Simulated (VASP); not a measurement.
Write the native input for VASP 6.6.1 that does the following.

* Task: single point
* Functional: PBEsol
* Potentials or basis: VASP PAW PBE potentials, release 64 (Al, H)
* Cutoff: 400 eV
* k mesh: 4 × 3 × 1
* Occupations: gaussian, width 0.1 eV
* Spin: no spin polarisation
* Dipole correction: no
* Further INCAR settings: ALGO = Normal; EDIFF = 1e-06; NBANDS = 42; NELMDL = -8

The structure of Al18H lies in POSCAR:

```
Al18H
1.0
    5.7275650000      0.0000000000      0.0000000000
    4.2956740000      7.4403250000      0.0000000000
    0.0000000000      0.0000000000     16.6765370000
Al H
18 1
Direct
    0.1666665958      0.1111111410      0.0599644878
    0.6666666831      0.1111111410      0.0599644878
    0.1666667458      0.4444444295      0.0599644878
    0.6666666585      0.4444444295      0.0599644878
    0.1666666204      0.7777778524      0.0599644878
    0.6666667077      0.7777778524      0.0599644878
   -0.1739513783      0.2286111158      0.1966031677
    0.3296844087      0.2242146680      0.1975524055
   -0.1694840230      0.5542682611      0.1953893065
    0.3270540473      0.5599926078      0.1982902685
   -0.1690901872      0.8902828841      0.1985144158
    0.3276997510      0.8923008068      0.1985850540
   -0.0225340163      0.0187190748      0.3340141302
    0.4906004621      0.0053004405      0.3348688040
   -0.0074544524      0.3368870311      0.3345726394
    0.4856366212      0.3424339663      0.3352887353
   -0.0140333125      0.6654701240      0.3333917587
    0.5068660362      0.6655085631      0.3329389069
    1.1576397353      0.7830028930      0.3808060990
```

The input as run:

INCAR

```
SYSTEM = Al18H
PREC = Accurate ; ENCUT = 400
EDIFF = 1E-6 ; ISMEAR = 0
SIGMA = 0.1 ; LREAL = .FALSE.
LASPH = .TRUE. ; NELM = 120
ALGO = Normal ; ISIF = 2
LWAVE = .FALSE. ; LCHARG = .FALSE.
GGA = PS ; NBANDS = 42
GGA_COMPAT = .FALSE. ; NELMDL = -8
```

KPOINTS

```
regular mesh
0
G
  4 3 1
  0 0 0
```

Potentials or basis: VASP PAW PBE potentials, release 64 (Al, H).

The run is started by

```bash
$ cat potpaw_PBE.64/Al/POTCAR potpaw_PBE.64/H/POTCAR > POTCAR
$ mpirun -np 1 vasp_std > vasp.out
```

Results of the run:

```json
{
  "Largest force": "0.090 eV/Å",
  "Band gap on the k mesh": "zero (an odd number of electrons rules out a gap without spin polarisation)"
}
```

Caveat: there is no dipole correction, which matters where the two faces differ; the PAW data sets were made with another functional, which shifts forces and pressure a little.

It took 7.7 min on 1 thread of Intel Xeon 8481C, with other jobs on the host, peak memory 0.6 GiB.
